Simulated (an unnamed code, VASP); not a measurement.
Two plane-wave programs on HfB2

```
CELL_PARAMETERS angstrom
0.00000 5.31128 5.31128
5.31128 0.00000 5.31128
5.31128 5.31128 0.00000
ATOMIC_POSITIONS crystal
Hf 0.50000 0.50000 0.50000
Hf 0.75000 0.75000 0.75000
B 0.62500 0.62500 0.62500
B 0.62500 0.62500 0.12500
B 0.62500 0.12500 0.62500
B 0.12500 0.62500 0.62500
```

Alike in both runs: functional PBE; k mesh 6 × 6 × 6; occupations gaussian, width 0.1 eV; no spin polarisation.

The unnamed code relaxed the structure, and its values are those at the end. VASP's run is a single point on that final structure, the one shown.

|  | VASP | unnamed code |
| --- | --- | --- |
| version | VASP 6.6.1 | unnamed code |
| potentials or method | VASP PAW PBE potentials, release 64 (Hf_pv, B) | scalar-relativistic, plane waves, PAW |
| plane-wave cutoff (eV) | 520 | 420 |
| valence electrons in the cell | 32 | 64 |

```csv
,VASP,unnamed code,unnamed code less VASP
gap on the k mesh at the Fermi level (eV),none,none,-
pressure (GPa),0.0,0.0,-0.02
```

A gap of «none» marks a metal or a gap that the smearing closes. VASP's potentials hold 32 valence electrons a cell and the unnamed code's 64, so a difference there can come from the potentials and not from the codes. The unnamed code's warnings: xc potential rough in thin density.

Spin-orbit coupling is off throughout.

Run times:

|  | unnamed code | VASP |
| --- | --- | --- |
| wall time | 37 s | not given |
| run on | 1 thread | 1 core |
| processor | Arm Neoverse V2 | Intel Xeon 8259CL |
| launch command | `dft run input.yaml --threads 1 --pin off --max-ram 2048MiB --backend cpu --events-out ev --progress --plain --runs-dir out` | `mpirun -np 1 vasp_std > vasp.out` |

Each run was timed once on a host shared with other jobs, which can slow it. The unnamed code's time covers its whole relaxation, of 3 steps. The unnamed code was a development build. These times show the scale of the cost.
